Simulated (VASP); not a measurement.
# Ni (Fm-3m) in VASP: single point with r2SCAN

Aim: the single point of Ni with r2SCAN.

All numbers are computed with VASP 6.6.1; they aren't measurements. Logs are shortened: lines on timing, memory, paths and dates and some standing lists are left out, and cuts for length are marked.

## (1) The cell of the first run

The structure is cubic, space group Fm-3m (No. 225). The conventional cell has a = 3.409 Å, b = 3.409 Å, c = 3.409 Å, α = 90.00°, β = 90.00°, γ = 90.00°. Within 3.2 Å of Ni (site symmetry m-3m) lie 12 Ni at 2.41 Å.

## (2) Single point, r2SCAN

POSCAR reads:

```
Ni
1.0
    0.0000000000      1.7047240000      1.7047240000
    1.7047240000      0.0000000000      1.7047240000
    1.7047240000      1.7047240000      0.0000000000
Ni
1
Direct
    0.0000000000      0.0000000000      0.0000000000
```

INCAR.step1 reads:

```
PREC = Accurate ; ENCUT = 520
ISMEAR = 1 ; SIGMA = 0.0173
LREAL = F ; LASPH = T
NELM = 60 ; NBANDS = 11
GGA = PE ; ALGO = Normal
EDIFF = 1E-4 ; LWAVE = T
LCHARG = F
```

INCAR.step2 reads:

```
PREC = Accurate ; ENCUT = 520
EDIFF = 1E-6 ; ISMEAR = 1
SIGMA = 0.0173 ; LREAL = F
LASPH = T ; NELM = 60
ALGO = Normal ; ISIF = 2
LWAVE = F ; LCHARG = F
METAGGA = R2SCAN ; LMIXTAU = T
NBANDS = 11 ; ISTART = 1
```

KPOINTS reads:

```
regular mesh
0
Gamma
  13 13 13
```

Potentials or basis: VASP PAW PBE potentials, release 64 (Ni).

Command:

```console
cat potpaw_PBE.64/Ni/POTCAR > POTCAR
cp INCAR.step1 INCAR
mpirun -np 1 vasp_std > vasp.out
cp INCAR.step2 INCAR
mpirun -np 1 vasp_std > vasp.out
```

OUTCAR:

```text
PREC = Accurate
   ENCUT = 520
   EDIFF = 1E-6
   ISMEAR = 1
   LREAL = F
   LASPH = T
   NELM = 60
   ISIF = 2
   METAGGA = R2SCAN
   ISTART = 1

 ion  position               nearest neighbor table
   1  0.000  0.000  0.000-

  LATTYP: Found a face centered cubic cell.
 ALAT       =     3.4094480000

  Lattice vectors:

 A1 = (   0.0000000000,   1.7047240000,   1.7047240000)
 A2 = (   1.7047240000,   0.0000000000,   1.7047240000)
 A3 = (   1.7047240000,   1.7047240000,   0.0000000000)

Analysis of symmetry for initial positions (statically):
=====================================================================
 Subroutine PRICEL returns:
 Original cell was already a primitive cell.

 Routine SETGRP: Setting up the symmetry group for a
 face centered cubic supercell.

 Subroutine GETGRP returns: Found 48 space group operations
 (whereof 48 operations were pure point group operations)
 out of a pool of 48 trial point group operations.

The static configuration has the point symmetry O_h .

Analysis of symmetry for dynamics (positions and initial velocities):
=====================================================================
 Subroutine PRICEL returns:
 Original cell was already a primitive cell.

 Routine SETGRP: Setting up the symmetry group for a
 face centered cubic supercell.

 Subroutine GETGRP returns: Found 48 space group operations
 (whereof 48 operations were pure point group operations)
 out of a pool of 48 trial point group operations.

The dynamic configuration has the point symmetry O_h .

 Subroutine INISYM returns: Found 48 space group operations
 (whereof 48 operations are pure point group operations),
 and found     1 'primitive' translations

----------------------------------------------------------------------------------------

                                     Primitive cell

  volume of cell :       9.9081

  direct lattice vectors                    reciprocal lattice vectors
     0.000000000  1.704724000  1.704724000    -0.293302611  0.293302611  0.293302611
     1.704724000  0.000000000  1.704724000     0.293302611 -0.293302611  0.293302611
     1.704724000  1.704724000  0.000000000     0.293302611  0.293302611 -0.293302611

  length of vectors
     2.410843801  2.410843801  2.410843801     0.508015024  0.508015024  0.508015024

  position of ions in fractional coordinates (direct lattice)
     0.000000000  0.000000000  0.000000000

  ion indices of the primitive-cell ions
   primitive index   ion index
                 1           1

----------------------------------------------------------------------------------------

 KPOINTS: regular mesh

Automatic generation of k-mesh.
 Grid dimensions read from file:
 generate k-points for:   13   13   13

 Generating k-lattice:

  Cartesian coordinates                     Fractional coordinates (reciprocal lattice)
    -0.022561739  0.022561739  0.022561739     0.076923077  0.000000000  0.000000000
     0.022561739 -0.022561739  0.022561739     0.000000000  0.076923077  0.000000000
     0.022561739  0.022561739 -0.022561739     0.000000000  0.000000000  0.076923077

  Length of vectors
     0.039078079  0.039078079  0.039078079

  Shift w.r.t. Gamma in fractional coordinates (k-lattice)
     0.000000000  0.000000000  0.000000000

 Subroutine IBZKPT returns following result:
 ===========================================

 Found     84 irreducible k-points:

 Following reciprocal coordinates:
            Coordinates               Weight
  0.000000  0.000000  0.000000      1.000000
  0.076923  0.000000  0.000000      8.000000
  0.153846  0.000000  0.000000      8.000000
  0.230769  0.000000  0.000000      8.000000
  0.307692  0.000000  0.000000      8.000000
  0.384615  0.000000  0.000000      8.000000
[... 16 lines left out ...]
  0.384615  0.153846  0.000000     24.000000
  0.461538  0.153846  0.000000     24.000000
 [... further k-points ...]
   k-points           NKPTS =     84   k-points in BZ     NKDIM =     84   number of bands    NBANDS=     11
   number of dos      NEDOS =    301   number of ions     NIONS =      1
   total plane-waves  NPLWV =   5832
   dimension x,y,z NGX =    18 NGY =   18 NGZ =   18
   dimension x,y,z NGXF=    36 NGYF=   36 NGZF=   36
   ions per type =               1
   NGX,Y,Z   is equivalent  to a cutoff of  12.41, 12.41, 12.41 a.u.
   NGXF,Y,Z  is equivalent  to a cutoff of  24.82, 24.82, 24.82 a.u.
 SYSTEM =  unknown system
   PREC   = accura    normal or accurate (medium, high low for compatibility)
   ISTART =      1    job   : 0-new  1-cont  2-samecut
   ICHARG =      0    charge: 1-file 2-atom 10-const
   ISPIN  =      1    spin polarized calculation?
   LNONCOLLINEAR =      F non collinear calculations
   LSORBIT =      F    spin-orbit coupling
   LASPH  =      T    aspherical Exc in radial PAW
   ENCUT  =  520.0 eV  38.22 Ry    6.18 a.u.   4.48  4.48  4.48*2*pi/ulx,y,z
   NELM   =     60;   NELMIN=  2; NELMDL=  0     # of ELM steps
   EDIFF  = 0.1E-05   stopping-criterion for ELM
   LREAL  =      F    real-space projection
   EDIFFG = 0.1E-04   stopping-criterion for IOM
   NSW    =      0    number of steps for IOM
   IBRION =     -1    ionic relax: 0-MD 1-quasi-New 2-CG
   NFREE  =      0    steps in history (QN), initial steepest desc. (CG)
   ISIF   =      2    stress and relaxation
   ISYM   =      2    0-nonsym 1-usesym 2-fastsym
   POTIM  = 0.5000    time-step for ionic-motion
   TEBEG  =    0.0;   TEEND  =   0.0 temperature during run
   PSTRESS=    0.0 pullay stress
   NELECT =      10.0000    total number of electrons
   NUPDOWN=      -1.0000    fix difference up-down
   EMIN   =  10.00;   EMAX   =-10.00  energy-range for DOS
   EFERMI =   0.00;   METHOD = LEGACY
   ISMEAR =     1;   SIGMA  =   0.02  broadening in eV -4-tet -1-fermi 0-gaus
   EFERMI_NEDOS =   21; number of points for ismear=-14 and -15
   IALGO  =     38    algorithm
   IMIX   =      4    mixing-type and parameters
     AMIX     =   0.40;   BMIX     =  1.00
     AMIX_MAG =   1.60;   BMIX_MAG =  1.00
  volume/ion in A,a.u.               =       9.91        66.86
  Fermi-wavevector in a.u.,A,eV,Ry     =   1.642142  3.103199 36.689891  2.696631
  Thomas-Fermi vector in A             =   2.732494
   LORBIT       =      0    0 simple, 1 ext, 2 COOP (PROOUT), +10 PAW based schemes
   METAGGA = R2SCAN    functional components
   LHFCALC =     F    Hartree Fock is set to
   AEXX    =    0.0000 exact exchange contribution
   IVDW    =     0    specifies the selected vdW correction
   LEPSILON=     F    determine dielectric tensor
   LRPA    =     F    only Hartree local field effects (RPA)
 non-spin polarized calculation
 Methfessel and Paxton  Order N= 1 SIGMA  =   0.02
  energy-cutoff  :      520.00
  volume of cell :        9.91
 maximum number of plane-waves:       283
 NGX is ok and might be reduce to    18
   NGX =  9   NGY =  9   NGZ =  9

 number of electron       9.9999993 magnetization

 Free energy of the ion-electron system (eV)
  ---------------------------------------------------
  ext. energy  EPLUGINS =         0.00000000
  ---------------------------------------------------
  free energy    TOTEN  =       -11.80436079 eV

  energy without entropy =      -11.80432691  energy(sigma->0) =      -11.80434950

 E-fermi :  10.3856     XC(G=0): -15.0032

 val. band max:       10.3684094515   @ k =   0.4615   0.1538   0.0000
 cond. band min:      10.3883256318   @ k =  -0.3077   0.3846   0.1538
 fundamental gap:      0.0199161803
 Fermi energy:        10.3855961712

 k-point     1 :       0.0000    0.0000    0.0000
  band No.  band energies     occupation
      1       0.5099      2.00000
      2       8.2220      2.00000
      3       8.2221      2.00000
      4       8.2221      2.00000
      5       9.4258      2.00000
      6       9.4258      2.00000
      7      35.9424      0.00000
      8      41.0179      0.00000
      9      41.0179      0.00000
     10      41.0180      0.00000
     11      44.1350      0.00000

 k-point     2 :       0.0769    0.0000    0.0000
  band No.  band energies     occupation
      1       0.7674      2.00000
      2       8.1455      2.00000
      3       8.2823      2.00000
      4       8.2823      2.00000
      5       9.4002      2.00000
      6       9.4002      2.00000
      7      35.2054      0.00000
      8      38.4430      0.00000
      9      40.4940      0.00000
     10      40.4940      0.00000
     11      44.9067      0.00000

 k-point     3 :       0.1538    0.0000    0.0000
  band No.  band energies     occupation
      1       1.5161      2.00000
      2       7.9566      2.00000
      3       8.4089      2.00000
      4       8.4090      2.00000
      5       9.3764      2.00000
      6       9.3764      2.00000
      7      31.8652      0.00000
      8      37.1151      0.00000
      9      39.6481      0.00000
     10      39.6482      0.00000
     11      45.2574      0.00000

 k-point     4 :       0.2308    0.0000    0.0000
  band No.  band energies     occupation
      1       2.6647      2.00000
      2       7.7799      2.00000
      3       8.4477      2.00000
      4       8.4477      2.00000
      5       9.5004      2.00000
      6       9.5004      2.00000
      7      27.6896      0.00000
      8      36.4122      0.00000
      9      38.9614      0.00000
     10      38.9615      0.00000
     11      45.1194      0.00000
[... 239 lines left out ...]
 k-point    22 :       0.3077    0.1538    0.0000
  band No.  band energies     occupation
      1       3.8331      2.00000
      2       7.2955      2.00000
      3       8.3102      2.00000
      4       8.8146      2.00000
      5       9.6571      2.00000
      6       9.9488      2.00000
      7      26.9409      0.00000
      8      33.5204      0.00000
      9      33.6190      0.00000
     10      36.9933      0.00000
     11      43.7617      0.00000

 k-point    23 :       0.3846    0.1538    0.0000
  band No.  band energies     occupation
      1       4.9738      2.00000
      2       7.3122      2.00000
      3       8.0779      2.00000
      4       8.7133      2.00000
      5      10.2159      2.00000
      6      10.5203     -0.00000
      7      23.0433      0.00000
      8      32.4021      0.00000
      9      33.1735      0.00000
     10      36.1780      0.00000
     11      46.5127      0.00000

 k-point    24 :       0.4615    0.1538    0.0000
  band No.  band energies     occupation
      1       5.6292      2.00000
      2       7.4885      2.00000
      3       8.1430      2.00000
      4       8.5866      2.00000
      5      10.3684      2.04887
      6      11.7774      0.00000
      7      19.6764      0.00000
      8      31.1592      0.00000
      9      33.3970      0.00000
     10      35.6149      0.00000
     11      46.2222      0.00000

 [... further k-points ...]
[... 5 lines left out ...]
  --------------------------------------------------------------------------------------
  -------------------------------------------------------------------------------------
  Total        0.7812428      0.7812428      0.7812428      0.0000000      0.0000000      0.0000000
  in kB      126.3293867    126.3293867    126.3293867      0.0000000      0.0000000      0.0000000
  external PRESSURE =     126.3293867 kB  Pullay stress =       0.0000000 kB

 VOLUME and BASIS-vectors are now :
 -----------------------------------------------------------------------------
  energy-cutoff  :      520.00
  volume of cell :        9.91
      direct lattice vectors                 reciprocal lattice vectors
     0.000000000  1.704724000  1.704724000    -0.293302611  0.293302611  0.293302611
     1.704724000  0.000000000  1.704724000     0.293302611 -0.293302611  0.293302611
     1.704724000  1.704724000  0.000000000     0.293302611  0.293302611 -0.293302611

 POSITION                                       TOTAL-FORCE (eV/Angst)
 -----------------------------------------------------------------------------------
      0.00000      0.00000      0.00000        -0.000000     -0.000000     -0.000000
 -----------------------------------------------------------------------------------
    total drift:                                0.000000     -0.000000      0.000000

  FREE ENERGIE OF THE ION-ELECTRON SYSTEM (eV)
  ---------------------------------------------------
  free  energy   TOTEN  =       -11.8043607945 eV

  energy  without entropy=      -11.8043269060  energy(sigma->0) =      -11.80434950
```

Run time: 15 s. Hardware: 1 thread of Intel Xeon 6975P-C (Granite Rapids), shared host; peak memory 0.12 GiB.

Results:

| Quantity | Value |
| --- | --- |
| Free energy | -11.8044 eV |
| Pressure | 12.6 GPa |
| Band gap on the k mesh | zero (band 5 reaches 10.57 eV, above the bottom of band 6 at 9.38 eV) |

Levels at points of the mesh, in eV from the Fermi level:
| k point | band 2 | band 3 | band 4 | band 5 | band 6 | band 7 | band 8 | band 9 |
| --- | --- | --- | --- | --- | --- | --- | --- | --- |
| (0.00, 0.00, 0.00) | -2.16 | -2.16 | -2.16 | -0.96 | -0.96 | 25.56 | 30.63 | 30.63 |

Caveat: the PAW data sets were made with another functional, which shifts forces and pressure a little; the run has no spin polarisation.
